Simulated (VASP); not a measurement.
# Ga16Sb16H (a cell with a defect) in VASP: single point with PBE

Aim: the single point of Ga16Sb16H (a cell with a defect) with PBE.

Everything below comes from runs of VASP 6.6.1. Logs are shortened: lines on timing, memory, paths and dates and some standing lists are left out, and cuts for length are marked.

## (1) The cell of the first run

The cell holds a defect, 33 atoms: a = 10.622 Å, b = 10.622 Å, c = 10.622 Å, α = 109.47°, β = 109.47°, γ = 109.47°.

## (2) Single point, PBE

INCAR

```
SYSTEM = Ga16Sb16H
PREC = Accurate
ENCUT = 400
EDIFF = 1E-6
ISMEAR = -1
SIGMA = 0.01
LREAL = Auto
LASPH = .TRUE.
NELM = 120
ALGO = Normal
ISIF = 2
LWAVE = .FALSE.
LCHARG = .FALSE.
GGA = PE
NBANDS = 166
NELECT = 288.0
GGA_COMPAT = .FALSE.
```

KPOINTS

```
regular mesh
0
G
  1 1 1
  0 0 0
```

POSCAR

```
Ga16Sb16H
1.0
   -6.1326088200      6.1326088200     -6.1326088200
    6.1326088200      6.1326088200      6.1326088200
    6.1326088200     -6.1326088200     -6.1326088200
Ga Sb H
16 16 1
Direct
   -0.0151038494      0.0093372171     -0.0119780182
   -0.0272214493      0.2380719271      0.7285701128
    0.0233733317      0.5182484475      0.5292441757
   -0.0215012899      0.7400763090      0.2384054719
    0.2311822002      0.0088018006      0.7424644444
    0.2692090020      0.2404305481      0.4895803871
    0.2281532283      0.5019957396      0.2345015053
    0.2742999023      0.7735883927      0.0311475924
    0.5093934884      0.0034937823      0.5252433499
    0.4763430354      0.2412066452      0.2333697684
    0.4784779343      0.5023195006     -0.0146549377
    0.4807918761      0.7391773441      0.7347779929
    0.7683866913      0.0037337291      0.2658158294
    0.7324488862      0.2401574996      0.0247968694
    0.7740289882      0.5190033464      0.7808909129
    0.7279838208      0.7081504181      0.4851549459
    0.0097165826     -0.0017937717      0.2412766807
   -0.0245494217      0.2557232242     -0.0120846612
    0.0287235017      0.5197513968      0.7847317742
   -0.0034023041      0.7470870285      0.4985207095
    0.2321602505     -0.0058768627     -0.0102125379
    0.2325245327      0.2555077368      0.7326950295
    0.2476945040      0.4845612344      0.4842448112
    0.2518171378      0.7699615512      0.2753333939
    0.4838554989     -0.0026416164      0.7659385488
    0.5550362986      0.2627277472      0.5150962817
    0.4705238969      0.4835225248      0.2275366880
    0.5184592061      0.7699236391      0.0085744911
    0.7395397510     -0.0317478264      0.4960225068
    0.7576061243      0.2623723520      0.3100678774
    0.7282672238      0.4853471968      0.0048702764
    0.7413904316      0.7470616722      0.7538092899
    0.7288143808      0.2504503459      0.4853207807
```

Potentials or basis: VASP PAW PBE potentials, release 64 (Ga_d, Sb, H).

Launch:

```sh
$ cat potpaw_PBE.64/Ga_d/POTCAR potpaw_PBE.64/Sb/POTCAR potpaw_PBE.64/H/POTCAR > POTCAR
$ mpirun -np 1 vasp_gam > vasp.out
```

OUTCAR:

```text
SYSTEM = Ga16Sb16H
   PREC = Accurate
   ENCUT = 400
   EDIFF = 1E-6
   ISMEAR = -1
   LREAL = Auto
   LASPH = .TRUE.
   NELM = 120
   ISIF = 2
   GGA = PE
   NELECT = 288.0

 ion  position               nearest neighbor table
   1  0.985  0.009  0.988-  32 2.63  18 2.65  17 2.66  21 2.68
   2  0.973  0.238  0.729-  29 2.63  19 2.66  22 2.69  18 2.69
   3  0.023  0.518  0.529-  20 2.65  30 2.66  19 2.69  23 2.69
   4  0.978  0.740  0.238-  31 2.62  17 2.64  20 2.68  24 2.69
   5  0.231  0.009  0.742-  20 2.63  22 2.65  25 2.66  21 2.68
   6  0.269  0.240  0.490-  17 2.66  23 2.70  22 2.70  26 2.88
[... 17 lines left out ...]
  24  0.252  0.770  0.275-   9 2.63   7 2.64   4 2.69   8 2.69
  25  0.484  0.997  0.766-  12 2.64   5 2.66  14 2.66   9 2.68
  26  0.555  0.263  0.515-  33 2.01  15 2.66   9 2.68  10 2.73   6 2.88  30 3.54
  27  0.471  0.484  0.228-  10 2.62  16 2.64   7 2.67  11 2.67
  28  0.518  0.770  0.009-  13 2.63  11 2.64  12 2.69   8 2.69
  29  0.740  0.968  0.496-   2 2.63  16 2.69   9 2.69  13 2.69
  30  0.758  0.262  0.310-  33 2.02   3 2.66  13 2.68  10 2.73  14 2.87  26 3.54
  31  0.728  0.485  0.005-   4 2.62  11 2.66  15 2.69  14 2.70
  32  0.741  0.747  0.754-   1 2.63  15 2.65  12 2.68  16 2.69
  33  0.729  0.250  0.485-  26 2.01  30 2.02

  LATTYP: Found a body centered cubic cell.
 ALAT       =    12.2652176400

  Lattice vectors:

 A1 = (  -6.1326088200,   6.1326088200,  -6.1326088200)
 A2 = (   6.1326088200,   6.1326088200,   6.1326088200)
 A3 = (   6.1326088200,  -6.1326088200,  -6.1326088200)

Analysis of symmetry for initial positions (statically):
=====================================================================
 Subroutine PRICEL returns:
 Original cell was already a primitive cell.

 Routine SETGRP: Setting up the symmetry group for a
 body centered cubic supercell.

 Subroutine GETGRP returns: Found  1 space group operations
 (whereof  1 operations were pure point group operations)
 out of a pool of 48 trial point group operations.

The static configuration has the point symmetry C_1 .

Analysis of symmetry for dynamics (positions and initial velocities):
=====================================================================
 Subroutine PRICEL returns:
 Original cell was already a primitive cell.

 Routine SETGRP: Setting up the symmetry group for a
 body centered cubic supercell.

 Subroutine GETGRP returns: Found  1 space group operations
 (whereof  1 operations were pure point group operations)
 out of a pool of 48 trial point group operations.

The dynamic configuration has the point symmetry C_1 .

 Subroutine INISYM returns: Found  1 space group operations
 (whereof  1 operations are pure point group operations),
 and found     1 'primitive' translations

----------------------------------------------------------------------------------------

                                     Primitive cell

  volume of cell :     922.5625

  direct lattice vectors                    reciprocal lattice vectors
    -6.132608820  6.132608820 -6.132608820     0.000000000  0.081531370 -0.081531370
     6.132608820  6.132608820  6.132608820     0.081531370  0.081531370  0.000000000
     6.132608820 -6.132608820 -6.132608820     0.081531370  0.000000000 -0.081531370

  length of vectors
    10.621990059 10.621990059 10.621990059     0.115302769  0.115302769  0.115302769

  position of ions in fractional coordinates (direct lattice)
     0.984896151  0.009337217  0.988021982
     0.972778551  0.238071927  0.728570113
     0.023373332  0.518248447  0.529244176
     0.978498710  0.740076309  0.238405472
     0.231182200  0.008801801  0.742464444
     0.269209002  0.240430548  0.489580387
[... 25 lines left out ...]
     0.741390432  0.747061672  0.753809290
     0.728814381  0.250450346  0.485320781

  ion indices of the primitive-cell ions
   primitive index   ion index
                 1           1
                 2           2
                 3           3
                 4           4
                 5           5
                 6           6
[... 25 lines left out ...]
                32          32
                33          33

----------------------------------------------------------------------------------------

 KPOINTS: regular mesh

Automatic generation of k-mesh.
 Grid dimensions read from file:
 generate k-points for:    1    1    1

 Generating k-lattice:

  Cartesian coordinates                     Fractional coordinates (reciprocal lattice)
     0.000000000  0.081531370 -0.081531370     1.000000000  0.000000000  0.000000000
     0.081531370  0.081531370  0.000000000     0.000000000  1.000000000  0.000000000
     0.081531370  0.000000000 -0.081531370     0.000000000  0.000000000  1.000000000

  Length of vectors
     0.115302769  0.115302769  0.115302769

  Shift w.r.t. Gamma in fractional coordinates (k-lattice)
     0.000000000  0.000000000  0.000000000

 Subroutine IBZKPT returns following result:
 ===========================================

 Found      1 irreducible k-points:

 Following reciprocal coordinates:
            Coordinates               Weight
  0.000000  0.000000  0.000000      1.000000
   k-points           NKPTS =      1   k-points in BZ     NKDIM =      1   number of bands    NBANDS=    166
   number of dos      NEDOS =    301   number of ions     NIONS =     33
   total plane-waves  NPLWV = 343000
   dimension x,y,z NGX =    70 NGY =   70 NGZ =   70
   dimension x,y,z NGXF=   140 NGYF=  140 NGZF=  140
   ions per type =              16  16   1
   NGX,Y,Z   is equivalent  to a cutoff of  10.96, 10.96, 10.96 a.u.
   NGXF,Y,Z  is equivalent  to a cutoff of  21.91, 21.91, 21.91 a.u.
 SYSTEM =  Ga16Sb16H
   PREC   = accura    normal or accurate (medium, high low for compatibility)
   ISTART =      0    job   : 0-new  1-cont  2-samecut
   ICHARG =      2    charge: 1-file 2-atom 10-const
   ISPIN  =      1    spin polarized calculation?
   LNONCOLLINEAR =      F non collinear calculations
   LSORBIT =      F    spin-orbit coupling
   LASPH  =      T    aspherical Exc in radial PAW
   ENCUT  =  400.0 eV  29.40 Ry    5.42 a.u.  17.32 17.32 17.32*2*pi/ulx,y,z
   NELM   =    120;   NELMIN=  2; NELMDL= -5     # of ELM steps
   EDIFF  = 0.1E-05   stopping-criterion for ELM
   LREAL  =      T    real-space projection
   EDIFFG = 0.1E-04   stopping-criterion for IOM
   NSW    =      0    number of steps for IOM
[... 5 lines left out ...]
   TEBEG  =    0.0;   TEEND  =   0.0 temperature during run
   PSTRESS=    0.0 pullay stress
   NELECT =     288.0000    total number of electrons
   NUPDOWN=      -1.0000    fix difference up-down
   EMIN   =  10.00;   EMAX   =-10.00  energy-range for DOS
   EFERMI =   0.00;   METHOD = LEGACY
   ISMEAR =    -1;   SIGMA  =   0.01  broadening in eV -4-tet -1-fermi 0-gaus
   EFERMI_NEDOS =   21; number of points for ismear=-14 and -15
   IALGO  =     38    algorithm
   IMIX   =      4    mixing-type and parameters
     AMIX     =   0.40;   BMIX     =  1.00
     AMIX_MAG =   1.60;   BMIX_MAG =  1.00
  volume/ion in A,a.u.               =      27.96       188.66
  Fermi-wavevector in a.u.,A,eV,Ry     =   1.110556  2.098646 16.780531  1.233334
  Thomas-Fermi vector in A             =   2.247109
   LORBIT       =      0    0 simple, 1 ext, 2 COOP (PROOUT), +10 PAW based schemes
   GGA     = PE    functional components
   LHFCALC =     F    Hartree Fock is set to
   AEXX    =    0.0000 exact exchange contribution
   IVDW    =     0    specifies the selected vdW correction
   LEPSILON=     F    determine dielectric tensor
   LRPA    =     F    only Hartree local field effects (RPA)
 non-spin polarized calculation
  energy-cutoff  :      400.00
  volume of cell :      922.56
 maximum number of plane-waves:      8379
 NGX is ok and might be reduce to    70
   NGX = 35   NGY = 35   NGZ = 35

 number of electron     288.0000008 magnetization

 Free energy of the ion-electron system (eV)
  ---------------------------------------------------
  ext. energy  EPLUGINS =         0.00000000
  ---------------------------------------------------
  free energy    TOTEN  =      -119.93452248 eV

  energy without entropy =     -119.93447201  energy(sigma->0) =     -119.93449724

 E-fermi :   4.9316     XC(G=0):  -9.0672

 val. band max:        4.8418594855   @ k =   0.0000   0.0000   0.0000
 cond. band min:       5.0213814082   @ k =   0.0000   0.0000   0.0000
 fundamental gap:      0.1795219227
 Fermi energy:         4.9316159505

 k-point     1 :       0.0000    0.0000    0.0000
  band No.  band energies     occupation
      1     -10.2323      2.00000
      2     -10.2284      2.00000
      3     -10.2252      2.00000
      4     -10.2217      2.00000
      5     -10.2160      2.00000
      6     -10.2150      2.00000
[... 148 lines left out ...]
    155       6.5902      0.00000
    156       6.7017      0.00000
 [bands above 156 left out]

------------------------ aborting loop because EDIFF is reached ----------------------------------------

  FORCE on cell =-STRESS in cart. coord.  units (eV):
  Direction    XX          YY          ZZ          XY          YZ          ZX
  --------------------------------------------------------------------------------------
  -------------------------------------------------------------------------------------
  Total       12.8035015     12.8037954      9.3545745      8.9258267     -1.8027918     -1.7824496
  in kB       22.2353289     22.2358393     16.2457153     15.5011262     -3.1308363     -3.0955089
  external PRESSURE =      20.2389612 kB  Pullay stress =       0.0000000 kB

 VOLUME and BASIS-vectors are now :
 -----------------------------------------------------------------------------
  energy-cutoff  :      400.00
  volume of cell :      922.56
      direct lattice vectors                 reciprocal lattice vectors
    -6.132608820  6.132608820 -6.132608820     0.000000000  0.081531370 -0.081531370
     6.132608820  6.132608820  6.132608820     0.081531370  0.081531370  0.000000000
     6.132608820 -6.132608820 -6.132608820     0.081531370  0.000000000 -0.081531370

 POSITION                                       TOTAL-FORCE (eV/Angst)
 -----------------------------------------------------------------------------------
      0.07643      0.03809    -12.04187        -0.010862     -0.004049     -0.003899
     -0.03763      2.95764     -8.97370        -0.012221     -0.009746     -0.008186
      6.28052      0.07591     -0.21077        -0.001081     -0.003126      0.005581
     -0.00010      9.07730     -2.92420        -0.009959     -0.006149     -0.006863
      3.18947     -3.08152     -5.91702        -0.005834     -0.006405     -0.002769
      2.82592      0.12301     -3.17889        -0.014724     -0.001033      0.004214
[... 25 lines left out ...]
      4.65760      4.50528     -4.58804         0.006706      0.007676      0.004786
      0.04266      3.02916     -5.90990        -0.000716     -0.011247     -0.013550
 -----------------------------------------------------------------------------------
    total drift:                               -0.000876      0.012898      0.003609

  FREE ENERGIE OF THE ION-ELECTRON SYSTEM (eV)
  ---------------------------------------------------
  free  energy   TOTEN  =      -119.9345224762 eV

  energy  without entropy=     -119.9344720063  energy(sigma->0) =     -119.93449724
```

Run time: 4.3 min. Hardware: 1 thread of Intel Xeon Platinum 8488C (Sapphire Rapids), shared host; peak memory 0.67 GiB.

What came out:

```
Free energy   : -119.9345 eV
Largest force : 0.034 eV/Å
```

Forces on the atoms (eV/Å):
```
Ga  -0.011 -0.004 -0.004
Ga  -0.012 -0.010 -0.008
Ga  -0.001 -0.003  0.006
Ga  -0.010 -0.006 -0.007
Ga  -0.006 -0.006 -0.003
Ga  -0.015 -0.001  0.004
Ga  -0.004  0.001  0.001
Ga  -0.027 -0.021  0.001
Ga   0.003 -0.008  0.006
Ga  -0.006 -0.010 -0.022
Ga   0.003 -0.006 -0.006
Ga  -0.013 -0.003 -0.009
Ga  -0.011  0.000  0.005
Ga   0.005 -0.012  0.001
Ga  -0.004 -0.008  0.013
Ga  -0.005  0.003  0.013
Sb   0.005  0.005 -0.002
Sb   0.000  0.009  0.000
Sb   0.018  0.021 -0.009
Sb   0.010  0.002  0.002
Sb   0.001  0.002  0.012
Sb   0.016  0.002  0.002
Sb  -0.002 -0.004 -0.001
Sb   0.022  0.005 -0.001
Sb   0.010  0.007 -0.001
Sb   0.012  0.015  0.004
Sb   0.009  0.014  0.010
Sb   0.015  0.019 -0.002
Sb  -0.009 -0.012 -0.004
Sb   0.004  0.025  0.014
Sb  -0.003 -0.009 -0.005
Sb   0.007  0.008  0.005
H   -0.001 -0.011 -0.014
```

Caveat: the k points lie up to 0.72 Å⁻¹ apart; the cell carries a net charge on a neutralising background, which shifts energy and pressure; the cell is charged against a uniform background, so pressure and absolute levels hang on convention; spin-orbit coupling is left out, which moves the levels of the heavy elements.
